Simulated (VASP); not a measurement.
Input of a VASP 6.6.1 run:

File INCAR:

```
PREC = Accurate
ENCUT = 520
EDIFF = 1E-6
ISMEAR = 0
SIGMA = 0.1
LREAL = False
LASPH = True
NELM = 150
ALGO = Normal
ISIF = 2
LWAVE = False
LCHARG = True
ISPIN = 2
MAGMOM = 0 0 0 0 0 1
LORBIT = 11
LMAXMIX = 4
GGA = PE
LELF = True
LVHAR = True
NBANDS = 46
```

KPOINTS

```
Automatic mesh
0
Gamma
  6 6 4
```

POSCAR

```
Sr4AgRu
1.0
    5.4843937826      0.0000000000      0.0000000000
   -2.7421968913      4.7496243401      0.0000000000
    0.0000000000      0.0000000000      6.9345278721
Sr Ag Ru
4 1 1
Direct
    0.3333333333      0.6666666667      0.7617932742
    0.3333333333      0.6666666667      0.2382067258
    0.6666666667      0.3333333333      0.2382067258
    0.6666666667      0.3333333333      0.7617932742
    0.0000000000      0.0000000000      0.5000000000
    0.0000000000      0.0000000000      0.0000000000
```

Potentials or basis: VASP PAW PBE potentials, release 64 (Sr_sv, Ag, Ru_pv).

Command:

```bash
$ cat potpaw_PBE.64/Sr_sv/POTCAR potpaw_PBE.64/Ag/POTCAR potpaw_PBE.64/Ru_pv/POTCAR > POTCAR
$ mpirun -np 1 vasp_std > vasp.out
```

Problem. What does it give for the largest force?

Solution. 0.006 eV/Å.

Problem. Predict the net moment.

Solution. 0.10 μB per cell.

Forces in eV/Å, atoms in the order of the input:
```
Sr   0.000  0.000  0.006
Sr   0.000  0.000 -0.006
Sr   0.000  0.000 -0.006
Sr   0.000  0.000  0.006
Ag   0.000  0.000  0.000
Ru   0.000  0.000  0.000
```

The PBE single point behind this (6 atoms in its input) took 8.5 min of wall time on one MPI rank of Intel Xeon 8481C. The host was shared with other jobs.
